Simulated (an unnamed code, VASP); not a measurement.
# GaN in VASP and in the unnamed code

```
Ga N
1.0
     0.00000    4.18100   -4.18100
    -4.18100    0.00000   -4.18100
    -4.18100    4.18100    0.00000
Ga N
8 8
Cartesian
  -2.0600 2.1121 -4.1527
  -2.0600 0.0216 -2.0622
  0.0305 2.1121 -2.0622
  0.0305 0.0216 0.0283
  -4.6381 3.8573 -4.6061
  -4.1505 2.1121 -2.0622
  -2.0600 4.2026 -2.0622
  -2.0600 2.1121 0.0283
  -4.1505 4.2026 -6.2432
  -4.1505 2.1121 -4.1527
  -2.0600 4.2026 -4.1527
  -2.0600 2.1121 -2.0622
  -6.2410 6.2931 -6.2432
  -6.2410 4.2026 -4.1527
  -4.1505 6.2931 -4.1527
  -4.1505 4.2026 -2.0622
```

Change from the starting cell: atom 5 moved 0.75 Å.

Alike in both runs: task single point; functional LDA; k mesh 6 × 6 × 6; occupations gaussian, width 0.05 eV; no spin polarisation.

```csv
,VASP,unnamed code
version,VASP 6.6.1,unnamed code
potentials or method,"VASP PAW LDA potentials, release 64 (Ga_d, N), cutoff 520 eV","scalar-relativistic, plane waves, PAW"
valence electrons in the cell,144,144
```

|  | VASP | unnamed code | unnamed code less VASP |
| --- | --- | --- | --- |
| pressure (GPa) | 12.1 | 10.5 | -1.62 |
| traceless stress, the component that is largest in VASP (GPa) | -3.39 | -3.33 | +0.057 |
| rms of the force components (eV/Å) | 2.120 | 2.079 | -0.0410 |

LDA's correlation is that of Perdew and Zunger in VASP and of Perdew and Wang (1992) in the unnamed code. Atom by atom the forces differ by 0.044 eV/Å (rms over components).

How long it took:

- unnamed code: 63 s of wall time on 2 threads of an Arm Neoverse V2, started by `dft run input.yaml --threads 2 --pin off --max-ram 5120MiB --backend cpu --events-out ev --progress --plain --runs-dir out`.

Each time is that of a single run on a host shared with other jobs, which can slow it. A run may also have computed things that aren't shown. The unnamed code was a development build.
